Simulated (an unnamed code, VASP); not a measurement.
Two plane-wave programs on TiN

```
CELL_PARAMETERS angstrom
0.00000 2.11749 2.11749
2.11749 0.00000 2.11749
2.11749 2.11749 0.00000
ATOMIC_POSITIONS crystal
Ti 0.00000 0.00000 0.00000
N 0.50000 0.50000 0.50000
```

Alike in both runs: functional r2SCAN; k mesh 18 × 18 × 18; occupations fermi-dirac, width 0.15 eV; no spin polarisation.

The unnamed code relaxed the structure, and its values are those at the end. VASP's run is a single point on that final structure, the one shown.

|  | VASP | unnamed code |
| --- | --- | --- |
| version | VASP 6.6.1 | unnamed code |
| potentials or method | VASP PAW PBE potentials, release 64 (Ti_sv, N) | scalar-relativistic, plane waves, PAW |
| plane-wave cutoff (eV) | 520 | 500 |
| valence electrons in the cell | 17 | 17 |

```csv
,VASP,unnamed code,unnamed code less VASP
gap on the k mesh at the Fermi level (eV),none,none,-
pressure (GPa),1.3,0.0,-1.33
```

VASP's potentials were made for PBE, not for r2SCAN. A gap of «none» marks a metal or a gap that the smearing closes. The functional is the same, so the differences come from potentials, cutoffs and numerics.

How long it took:

- unnamed code: 5.4 s of wall time on 4 threads of an Intel Xeon Platinum 8488C (Sapphire Rapids), started by `dft run input.yaml --threads 4 --pin off --max-ram 10240MiB --backend cpu --events-out ev --progress --plain --runs-dir out`.

Each run was timed once on a host shared with other jobs, which can slow it. The unnamed code's time covers its whole relaxation, of 4 steps. The unnamed code was a development build. These times show the scale of the cost.
